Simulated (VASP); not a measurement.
Input of a VASP 6.6.1 run:

Contents of INCAR:

```
PREC = Accurate
ENCUT = 520
EDIFF = 1E-6
ISMEAR = 0
SIGMA = 0.05
LREAL = False
LASPH = True
NELM = 100
ALGO = Normal
ISIF = 2
LWAVE = False
LCHARG = False
GGA = PS
NBANDS = 26
```

The input KPOINTS:

```
Automatic mesh
0
Gamma
  6 6 6
```

File POSCAR:

```
AlN
1.0
    4.3771405283      0.0000000000      0.0000000000
    0.0000000000     -4.3771405283      0.0000000000
    0.0000000000      0.0000000000     -4.3771405283
Al N
4 4
Direct
   -0.0814188659      0.1439295805     -0.0814188659
    0.5000000000      0.5000000000      0.0000000000
    0.5000000000      0.0000000000      0.5000000000
    0.0000000000      0.5000000000      0.5000000000
    0.7500000000      0.7500000000      0.7500000000
    0.2500000000      0.2500000000      0.7500000000
    0.2500000000      0.7500000000      0.2500000000
    0.7500000000      0.2500000000      0.2500000000
```

Potentials or basis: VASP PAW PBE potentials, release 64 (Al, N).

The run is started by

```sh
$ cat potpaw_PBE.64/Al/POTCAR potpaw_PBE.64/N/POTCAR > POTCAR
$ mpirun -np 1 vasp_std > vasp.out
```

(1) Predict the largest force.

(2) Predict the band gap on the k mesh.

(3) What does it give for the pressure?

Answers

(1) 7.805 eV/Å.

(2) zero (bands 16 and 17 overlap by 0.38 eV).

(3) 9.6 GPa.

Caveat: the cell differs from its parent crystal (atom 1 (Al) moved by -0.504 Å along [1 1 0] and -0.630 Å along [0 0 1]); the stress differs along the axes, from -0 to 15 GPa; semilocal functionals underestimate gaps, and a narrow one can read as zero; the PAW data sets were made with another functional, which shifts forces and pressure a little.

Cost: the PBEsol single point behind this (8 atoms in its input) took 2.3 min of wall time on one MPI rank of Intel Xeon Platinum 8375C (Ice Lake). The host was shared with other jobs, which can slow a run.
